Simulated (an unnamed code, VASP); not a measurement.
**MgO: VASP beside the unnamed code**

Contents of POSCAR:

```
MgO
1.0
    0.0000000000      2.1055000000      2.1055000000
    2.1055000000      0.0000000000      2.1055000000
    2.1055000000      2.1055000000      0.0000000000
Mg O
1 1
Direct
    0.0000000000      0.0000000000      0.0000000000
    0.5000000000      0.5000000000      0.5000000000
```

The input INCAR.step1:

```
SYSTEM = MgO
ALGO = Normal ; EDIFF = 1E-5
ENCUT = 660 ; GGA = PE
GGA_COMPAT = .FALSE. ; ISMEAR = -1
LASPH = .TRUE. ; LCHARG = .FALSE.
LREAL = .FALSE. ; LWAVE = .TRUE.
NBANDS = 11 ; NELM = 120
PREC = Accurate ; SIGMA = 0.003
```

File INCAR.step2:

```
SYSTEM = MgO
ALGO = Normal ; EDIFF = 1E-6
ENCUT = 660 ; GGA_COMPAT = .FALSE.
ISIF = 2 ; ISMEAR = -1
ISTART = 1 ; LASPH = .TRUE.
LCHARG = .FALSE. ; LMIXTAU = .TRUE.
LREAL = .FALSE. ; LWAVE = .FALSE.
METAGGA = R2SCAN ; NBANDS = 11
NELM = 120 ; PREC = Accurate
SIGMA = 0.003
```

Contents of KPOINTS:

```
k-points
0
G
  8 8 8
  0 0 0
```

Input for the unnamed code:

```yaml
crystal:
  lattice:
    - [0.0, 2.1055, 2.1055]
    - [2.1055, 0.0, 2.1055]
    - [2.1055, 2.1055, 0.0]
  atoms:
    - { symbol: Mg, position: [0.0, 0.0, 0.0] }
    - { symbol: O, position: [0.5, 0.5, 0.5] }
hamiltonian:
  xc: r2scan
  pseudopotentials: { kind: paw }
basis:
  ecutwfc: 500
kpoints:
  mp_grid: { grid: [8, 8, 8] }
scf:
  occupations: { method: fermi_dirac, width: 0.003 }
  lower_state_search: "off"
  algorithm: density_mixing
  max_iter: 50
  mixing: {}
output:
  forces: true
  stress: true
```

Alike in both runs: task single point; functional r2SCAN; k mesh 8 × 8 × 8; occupations fermi-dirac, width 0.003 eV; no spin polarisation.

|  | VASP | unnamed code |
| --- | --- | --- |
| version | VASP 6.6.1 | unnamed code |
| potentials or method | VASP PAW PBE potentials, release 64 (Mg, O) | PAW, plane waves, scalar-relativistic |
| plane-wave cutoff (eV) | 660 | 500 |
| valence electrons in the cell | 8 | 16 |

|  | VASP | unnamed code | unnamed code less VASP |
| --- | --- | --- | --- |
| pressure (GPa) | -2.2 | -0.8 | +1.45 |

VASP's potentials were made for PBE, not for r2SCAN. VASP's potentials hold 8 valence electrons a cell and the unnamed code's 16, so a difference there can come from the potentials and not from the codes.

Time and hardware:

|  | VASP | unnamed code |
| --- | --- | --- |
| wall time | not given | 0.79 s |
| run on | 1 core | 2 threads |
| processor | Intel Xeon 8259CL | Arm Neoverse V2 |
| launch command | `mpirun -np 1 vasp_std > vasp.out` | `dft run input.yaml --threads 2 --pin off --max-ram 5120MiB --backend cpu --events-out ev --progress --plain --runs-dir out` |

Each time is that of a single run on a shared host, so it is rough. A time includes anything else that the run computed. The unnamed code was a development build. These times show the scale of the cost.
